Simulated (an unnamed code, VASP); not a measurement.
**Two plane-wave programs on BaNaMg6**

File INCAR:

```
ALGO     = Fast           # electronic algorithm
EDIFF    = 1E-6           # SCF threshold, eV
ENCUT    = 520            # plane-wave cutoff, eV
GGA      = PE             # functional
ISIF     = 2              # what is computed and relaxed
ISMEAR   = -1             # smearing method
LASPH    = True           # aspherical terms in the spheres
LCHARG   = False          # write CHGCAR
LREAL    = False          # projectors in reciprocal space
LWAVE    = False          # write WAVECAR
NBANDS   = 24             # bands
NELM     = 100            # most SCF steps
PREC     = Accurate       # precision mode
SIGMA    = 0.05           # smearing width, eV
```

KPOINTS

```
k-points
0
Gamma
  5 5 5
```

File POSCAR:

```
BaNaMg6
1.0
    5.2761977195      0.0000000000      0.0000000000
    0.0000000000      3.2723627428      6.3036018343
    0.0000000000     -3.2723627428      6.3036018343
Ba Mg Na
1 6 1
Direct
    0.5000000000      0.6777020000      0.6777020000
    0.0000000000      0.8491800000      0.8491800000
    0.0000000000      0.3324470000      0.3324470000
    0.0000000000      0.3033160000      0.8197440000
    0.0000000000      0.8197440000      0.3033160000
    0.5000000000      0.1710630000      0.6778290000
    0.5000000000      0.6778290000      0.1710630000
    0.5000000000      0.1687150000      0.1687150000
```

File input.yaml:

```yaml
crystal:
  lattice:
    - [5.2761977195, 0.0, 0.0]
    - [0.0, 3.2723627428, 6.3036018343]
    - [0.0, -3.2723627428, 6.3036018343]
  atoms:
    - { symbol: Ba, position: [0.5, 0.677702, 0.677702] }
    - { symbol: Mg, position: [0.0, 0.84918, 0.84918] }
    - { symbol: Mg, position: [0.0, 0.332447, 0.332447] }
    - { symbol: Mg, position: [0.0, 0.303316, 0.819744] }
    - { symbol: Mg, position: [0.0, 0.819744, 0.303316] }
    - { symbol: Mg, position: [0.5, 0.171063, 0.677829] }
    - { symbol: Mg, position: [0.5, 0.677829, 0.171063] }
    - { symbol: Na, position: [0.5, 0.168715, 0.168715] }
hamiltonian:
  xc: pbe
  pseudopotentials: { kind: paw }
kpoints:
  mp_grid: { grid: [5, 5, 5] }
scf:
  occupations: { method: fermi_dirac, width: 0.05 }
output:
  forces: true
  stress: true
  eigenvalues: true
  write_density: true
  write_potential: true
  elf: true
  volumetric_format: npy
```

Alike in both runs: task single point; functional PBE; k mesh 5 × 5 × 5; occupations fermi-dirac, width 0.05 eV; no spin polarisation.

```csv
,VASP,unnamed code
version,VASP 6.6.1,unnamed code
potentials or method,"VASP PAW PBE potentials, release 64 (Ba_sv, Mg, Na_pv)",unnamed-code PAW
plane-wave cutoff (eV),520,420
valence electrons in the cell,29,79
```

```tsv
	VASP	unnamed code	unnamed code less VASP
gap on the k mesh at the Fermi level (eV)	none	none	-
pressure (GPa)	1.6	1.6	+0.01
traceless stress, the component that is largest in VASP (GPa)	0.07	0.08	+0.011
rms of the force components (eV/Å)	0.032	0.032	-0.0002
```

Atom by atom the forces differ by 0.004 eV/Å (rms over components). A gap of «none» marks a metal or a gap that the smearing closes. VASP's potentials hold 29 valence electrons a cell and the unnamed code's 79, so a difference there can come from the potentials and not from the codes.

Neither program's run includes spin-orbit coupling.

Cost of the runs:

- unnamed code: 9.3 s of wall time on 4 threads of an Arm Neoverse V1, started by `dft run input.yaml --threads 4 --pin off --max-ram 10240MiB --backend cpu --events-out ev --progress --plain --runs-dir out`.

Each time is that of a single run on a host shared with other jobs, which can slow it. A run may also have computed things that aren't shown. The unnamed code was a development build.
